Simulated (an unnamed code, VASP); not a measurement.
**One calculation of P, two programs**

```
CELL_PARAMETERS angstrom
1.72573 0.99635 3.12968
-1.72573 0.99635 3.12968
0.00000 -1.99270 3.12968
ATOMIC_POSITIONS crystal
P 0.30236 0.30236 0.07653
P 0.77292 0.77292 0.77292
```

Alike in both runs: task single point; functional PBEsol; k mesh 18 × 18 × 18; occupations gaussian, width 0.15 eV; no spin polarisation.

|  | VASP | unnamed code |
| --- | --- | --- |
| version | VASP 6.6.1 | unnamed code |
| potentials or method | VASP PAW PBE potentials, release 64 (P) | scalar-relativistic, plane waves, PAW |
| plane-wave cutoff (eV) | 520 | 420 |
| valence electrons in the cell | 10 | 10 |

```csv
,VASP,unnamed code,unnamed code less VASP
gap on the k mesh at the Fermi level (eV),none,none,-
pressure (GPa),4.3,4.3,+0.03
"traceless stress, the component that is largest in VASP (GPa)",-6.35,-6.41,-0.064
rms of the force components (eV/Å),1.386,1.400,+0.0140
```

VASP's potentials were made for PBE, not for PBEsol. Atom by atom the forces differ by 0.018 eV/Å (rms over components). A gap of «none» marks a metal or a gap that the smearing closes.

Time and hardware:

- unnamed code: 72 s of wall time on 1 thread of an Intel Xeon at 2.5 GHz (Skylake/Cascade Lake), started by `dft run input.yaml --threads 1 --pin off --max-ram 2560MiB --backend cpu --events-out ev --progress --plain --runs-dir out`.

Each run was timed once on a host shared with other jobs, which can slow it. A time includes anything else that the run computed. The unnamed code was a development build.
